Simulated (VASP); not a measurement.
# AlGa2Sb3 (P3m1) in VASP: single point with LDA

Aim: the single point of AlGa2Sb3 with LDA.

Program: VASP 6.6.1. These are calculated values, not measurements. Logs are shortened: lines on timing, memory, paths and dates and some standing lists are left out, and cuts for length are marked.

## Step 1: The cell of the first run

The structure is trigonal, space group P3m1 (No. 156). The conventional cell has a = 4.397 Å, b = 4.397 Å, c = 10.767 Å, α = 90.00°, β = 90.00°, γ = 120.00°. Within 3.5 Å of Al (site symmetry 3m) lie 4 Sb at 2.69 to 2.70 Å. Within 3.5 Å of Ga (site symmetry 3m) lie 4 Sb at 2.69 Å. Ga (site symmetry 3m) has 4 Sb at 2.69 to 2.70 Å within 3.5 Å. Within 3.5 Å of Sb (site symmetry 3m) lie 4 Ga at 2.69 Å. Within 3.6 Å of Sb (site symmetry 3m) lie 3 Ga at 2.69 Å and 1 Al at 2.70 Å. Sb (site symmetry 3m) has 3 Al at 2.69 Å and 1 Ga at 2.70 Å within 3.5 Å.

## Step 2: Single point, LDA

Contents of POSCAR:

```
AlGa2Sb3
1.0
    4.3973968350      0.0000000000      0.0000000000
   -2.1986984175      3.8082573697      0.0000000000
    0.0000000000      0.0000000000     10.7670825000
Al Ga Sb
1 2 3
Direct
    0.3333333333      0.6666666667      0.4163300000
    0.0000000000      0.0000000000      0.7504280000
    0.6666666667      0.3333333333      0.0829760000
    0.0000000000      0.0000000000      0.9999880000
    0.3333333333      0.6666666667      0.6669500000
    0.6666666667      0.3333333333      0.3333280000
```

Contents of INCAR.step1:

```
PREC = Accurate
ENCUT = 520
EDIFF = 1E-6
ISMEAR = 0
SIGMA = 0.1
LREAL = F
LASPH = T
NELM = 80
ALGO = Fast
ISIF = 2
LWAVE = F
LCHARG = T
GGA = CA
NBANDS = 31
```

Contents of KPOINTS.step1:

```
regular mesh
0
Gamma
  12 12 4
```

Contents of INCAR.step2:

```
PREC = Accurate
ENCUT = 520
EDIFF = 1E-6
ISMEAR = -5
SIGMA = 0.1
LREAL = F
LASPH = T
NELM = 80
ALGO = Fast
ISIF = 2
LWAVE = F
LCHARG = F
GGA = CA
LORBIT = 11
NEDOS = 1001
ICHARG = 11
```

Contents of KPOINTS.step2:

```
regular mesh
0
Gamma
  18 18 6
```

Potentials or basis: VASP PAW LDA potentials, release 64 (Al, Ga_d, Sb).

Started as:

```
cat potpaw_LDA.64/Al/POTCAR potpaw_LDA.64/Ga_d/POTCAR potpaw_LDA.64/Sb/POTCAR > POTCAR
cp INCAR.step1 INCAR
cp KPOINTS.step1 KPOINTS
mpirun -np 1 vasp_std > vasp.out
cp INCAR.step2 INCAR
cp KPOINTS.step2 KPOINTS
mpirun -np 1 vasp_std > vasp.out
```

OUTCAR:

```text
PREC = Accurate
   ENCUT = 520
   EDIFF = 1E-6
   ISMEAR = -5
   LREAL = F
   LASPH = T
   NELM = 80
   ISIF = 2
   GGA = CA
   LORBIT = 11
   ICHARG = 11

 ion  position               nearest neighbor table
   1  0.333  0.667  0.416-   6 2.69   6 2.69   6 2.69   5 2.70
   2  0.000  0.000  0.750-   4 2.69   5 2.69   5 2.69   5 2.69
   3  0.667  0.333  0.083-   4 2.69   4 2.69   4 2.69   6 2.70
   4  0.000  0.000  1.000-   2 2.69   3 2.69   3 2.69   3 2.69
   5  0.333  0.667  0.667-   2 2.69   2 2.69   2 2.69   1 2.70
   6  0.667  0.333  0.333-   1 2.69   1 2.69   1 2.69   3 2.70

  LATTYP: Found a hexagonal cell.
 ALAT       =     4.3973968350
 C/A-ratio  =     2.4485128143

  Lattice vectors:

 A1 = (   4.3973968350,   0.0000000000,   0.0000000000)
 A2 = (  -2.1986984175,   3.8082573697,   0.0000000000)
 A3 = (   0.0000000000,   0.0000000000,  10.7670825000)

Analysis of symmetry for initial positions (statically):
=====================================================================
 Subroutine PRICEL returns:
 Original cell was already a primitive cell.

 Routine SETGRP: Setting up the symmetry group for a
 hexagonal supercell.

 Subroutine GETGRP returns: Found  6 space group operations
 (whereof  6 operations were pure point group operations)
 out of a pool of 24 trial point group operations.

The static configuration has the point symmetry C_3v.

Analysis of symmetry for dynamics (positions and initial velocities):
=====================================================================
 Subroutine PRICEL returns:
 Original cell was already a primitive cell.

 Routine SETGRP: Setting up the symmetry group for a
 hexagonal supercell.

 Subroutine GETGRP returns: Found  6 space group operations
 (whereof  6 operations were pure point group operations)
 out of a pool of 24 trial point group operations.

The dynamic configuration has the point symmetry C_3v.

 Subroutine INISYM returns: Found  6 space group operations
 (whereof  6 operations are pure point group operations),
 and found     1 'primitive' translations

----------------------------------------------------------------------------------------

                                     Primitive cell

  volume of cell :     180.3101

  direct lattice vectors                    reciprocal lattice vectors
     4.397396835  0.000000000  0.000000000     0.227407268  0.131293647  0.000000000
    -2.198698418  3.808257370  0.000000000     0.000000000  0.262587295  0.000000000
     0.000000000  0.000000000 10.767082500     0.000000000  0.000000000  0.092875670

  length of vectors
     4.397396835  4.397396835 10.767082500     0.262587295  0.262587295  0.092875670

  position of ions in fractional coordinates (direct lattice)
     0.333333333  0.666666667  0.416330000
     0.000000000  0.000000000  0.750428000
     0.666666667  0.333333333  0.082976000
     0.000000000  0.000000000  0.999988000
     0.333333333  0.666666667  0.666950000
     0.666666667  0.333333333  0.333328000

  ion indices of the primitive-cell ions
   primitive index   ion index
                 1           1
                 2           2
                 3           3
                 4           4
                 5           5
                 6           6

----------------------------------------------------------------------------------------

 KPOINTS: regular mesh

Automatic generation of k-mesh.
 Grid dimensions read from file:
 generate k-points for:   18   18    6

 Generating k-lattice:

  Cartesian coordinates                     Fractional coordinates (reciprocal lattice)
     0.012633737  0.007294092  0.000000000     0.055555556  0.000000000  0.000000000
     0.000000000  0.014588183  0.000000000     0.000000000  0.055555556  0.000000000
     0.000000000  0.000000000  0.015479278     0.000000000  0.000000000  0.166666667

  Length of vectors
     0.014588183  0.014588183  0.015479278

  Shift w.r.t. Gamma in fractional coordinates (k-lattice)
     0.000000000  0.000000000  0.000000000

 TETIRR: Found   2825 inequivalent tetrahedra from    11664

 Subroutine IBZKPT returns following result:
 ===========================================

 Found    202 irreducible k-points:

 Following reciprocal coordinates:
            Coordinates               Weight
  0.000000  0.000000  0.000000      1.000000
  0.055556 -0.000000  0.000000      6.000000
  0.111111 -0.000000  0.000000      6.000000
  0.166667  0.000000  0.000000      6.000000
  0.222222 -0.000000  0.000000      6.000000
  0.277778 -0.000000  0.000000      6.000000
[... 16 lines left out ...]
  0.333333  0.111111  0.000000     12.000000
  0.388889  0.111111  0.000000     12.000000
 [... further k-points ...]
   k-points           NKPTS =    202   k-points in BZ     NKDIM =    202   number of bands    NBANDS=     26
   number of dos      NEDOS =   1001   number of ions     NIONS =      6
   total plane-waves  NPLWV = 103680
   dimension x,y,z NGX =    36 NGY =   36 NGZ =   80
   dimension x,y,z NGXF=    72 NGYF=   72 NGZF=  160
   ions per type =               1   2   3
   NGX,Y,Z   is equivalent  to a cutoff of  13.61, 13.61, 12.35 a.u.
   NGXF,Y,Z  is equivalent  to a cutoff of  27.22, 27.22, 24.70 a.u.
 SYSTEM =  unknown system
   PREC   = accura    normal or accurate (medium, high low for compatibility)
   ISTART =      0    job   : 0-new  1-cont  2-samecut
   ICHARG =     11    charge: 1-file 2-atom 10-const
   ISPIN  =      1    spin polarized calculation?
   LNONCOLLINEAR =      F non collinear calculations
   LSORBIT =      F    spin-orbit coupling
   LASPH  =      T    aspherical Exc in radial PAW
   ENCUT  =  520.0 eV  38.22 Ry    6.18 a.u.   8.18  8.18 20.02*2*pi/ulx,y,z
   NELM   =     80;   NELMIN=  2; NELMDL=  0     # of ELM steps
   EDIFF  = 0.1E-05   stopping-criterion for ELM
   LREAL  =      F    real-space projection
   EDIFFG = 0.1E-04   stopping-criterion for IOM
   NSW    =      0    number of steps for IOM
   IBRION =     -1    ionic relax: 0-MD 1-quasi-New 2-CG
   NFREE  =      0    steps in history (QN), initial steepest desc. (CG)
   ISIF   =      2    stress and relaxation
   ISYM   =      2    0-nonsym 1-usesym 2-fastsym
   POTIM  = 0.5000    time-step for ionic-motion
   TEBEG  =    0.0;   TEEND  =   0.0 temperature during run
   PSTRESS=    0.0 pullay stress
   NELECT =      44.0000    total number of electrons
   NUPDOWN=      -1.0000    fix difference up-down
   EMIN   =  10.00;   EMAX   =-10.00  energy-range for DOS
   EFERMI =   0.00;   METHOD = LEGACY
   ISMEAR =    -5;   SIGMA  =   0.10  broadening in eV -4-tet -1-fermi 0-gaus
   EFERMI_NEDOS =   21; number of points for ismear=-14 and -15
   IALGO  =     68    algorithm
   IMIX   =      4    mixing-type and parameters
     AMIX     =   0.40;   BMIX     =  1.00
     AMIX_MAG =   1.60;   BMIX_MAG =  1.00
  volume/ion in A,a.u.               =      30.05       202.80
  Fermi-wavevector in a.u.,A,eV,Ry     =   1.023024  1.933235 14.239553  1.046578
  Thomas-Fermi vector in A             =   2.156735
   LORBIT       =     11    0 simple, 1 ext, 2 COOP (PROOUT), +10 PAW based schemes
   GGA     = CA    functional components
   LHFCALC =     F    Hartree Fock is set to
   AEXX    =    0.0000 exact exchange contribution
   IVDW    =     0    specifies the selected vdW correction
   LEPSILON=     F    determine dielectric tensor
   LRPA    =     F    only Hartree local field effects (RPA)
 non-spin polarized calculation
 RMM-DIIS sequential band-by-band and
 Fermi weights with tetrahedron method with Bloechl corrections
  energy-cutoff  :      520.00
  volume of cell :      180.31
 maximum number of plane-waves:      4907
 NGX is ok and might be reduce to    36

 number of electron      44.0000001 magnetization

 Free energy of the ion-electron system (eV)
  ---------------------------------------------------
  ext. energy  EPLUGINS =         0.00000000
  ---------------------------------------------------
  free energy    TOTEN  =       -26.48994990 eV

  energy without entropy =      -26.48994990  energy(sigma->0) =      -26.48994990

 E-fermi :   4.2232     XC(G=0):  -9.0401

 val. band max:        4.2205491040   @ k =   0.0000   0.0000   0.0000
 cond. band min:       4.2279125721   @ k =   0.0000   0.0000   0.0000
 fundamental gap:      0.0073634681
 Fermi energy:         4.2232036908

 k-point     1 :       0.0000    0.0000    0.0000
  band No.  band energies     occupation
      1     -10.7595      2.00000
      2     -10.7480      2.00000
      3     -10.7405      2.00000
      4     -10.7405      2.00000
      5     -10.7357      2.00000
      6     -10.7357      2.00000
[... 18 lines left out ...]
     25       5.3476      0.00000
     26       7.0787      0.00000

 k-point     2 :       0.0556   -0.0000    0.0000
  band No.  band energies     occupation
      1     -10.7598      2.00000
      2     -10.7482      2.00000
      3     -10.7408      2.00000
      4     -10.7402      2.00000
      5     -10.7355      2.00000
      6     -10.7354      2.00000
[... 18 lines left out ...]
     25       5.6050      0.00000
[... 608 lines left out ...]
     25       6.2877      0.00000
     26       6.6798      0.00000

 k-point    24 :       0.3889    0.1111    0.0000
  band No.  band energies     occupation
      1     -10.7730      2.00000
      2     -10.7603      2.00000
      3     -10.7388      2.00000
      4     -10.7311      2.00000
      5     -10.7272      2.00000
      6     -10.7258      2.00000
[... 18 lines left out ...]
     25       6.2276      0.00000
     26       6.5820      0.00000

 [... further k-points ...]

------------------------ aborting loop because EDIFF is reached ----------------------------------------

  FORCE on cell =-STRESS in cart. coord.  units (eV):
  Direction    XX          YY          ZZ          XY          YZ          ZX
  --------------------------------------------------------------------------------------
  -------------------------------------------------------------------------------------
  Total       -3.6370480     -3.6370480     -3.6304546      0.0000000      0.0000000      0.0000000
  in kB      -32.3176391    -32.3176391    -32.2590518      0.0000000      0.0000000      0.0000000
  external PRESSURE =     -32.2981100 kB  Pullay stress =       0.0000000 kB

 VOLUME and BASIS-vectors are now :
 -----------------------------------------------------------------------------
  energy-cutoff  :      520.00
  volume of cell :      180.31
      direct lattice vectors                 reciprocal lattice vectors
     4.397396835  0.000000000  0.000000000     0.227407268  0.131293647  0.000000000
    -2.198698418  3.808257370  0.000000000     0.000000000  0.262587295  0.000000000
     0.000000000  0.000000000 10.767082500     0.000000000  0.000000000  0.092875670

 POSITION                                       TOTAL-FORCE (eV/Angst)
 -----------------------------------------------------------------------------------
     -0.00000      2.53884      4.48266        -0.000000      0.000000     -0.010970
      0.00000      0.00000      8.07992        -0.000000      0.000000      0.014370
      2.19870      1.26942      0.89341         0.000000     -0.000000     -0.001889
      0.00000      0.00000     10.76695        -0.000000      0.000000     -0.004981
     -0.00000      2.53884      7.18111        -0.000000      0.000000      0.095343
      2.19870      1.26942      3.58897        -0.000000      0.000000     -0.091873
 -----------------------------------------------------------------------------------
    total drift:                               -0.007482      0.004319     -0.000716

  FREE ENERGIE OF THE ION-ELECTRON SYSTEM (eV)
  ---------------------------------------------------
  free  energy   TOTEN  =       -26.4899498988 eV

  energy  without entropy=      -26.4899498988  energy(sigma->0) =      -26.48994990

 total charge

# of ion       s       p       d       tot
------------------------------------------
    1        0.428   0.347   0.000   0.775
    2        0.924   0.721   9.958  11.602
    3        0.925   0.719   9.958  11.602
    4        1.145   1.312   0.026   2.483
    5        1.141   1.331   0.025   2.497
    6        1.130   1.378   0.024   2.532
--------------------------------------------------
tot          5.693   5.808  19.990  31.492
```

Wall time 19 min (1 thread of Oxide Virtual Turin-like, shared host); peak memory 0.88 GiB.

What came out:

```
Valence electrons inside the program's atomic spheres : Al 0.78; Ga 11.60; Sb 2.48, 2.50, 2.53
```

Caveat: spin-orbit coupling is left out, which moves the levels of the heavy elements.
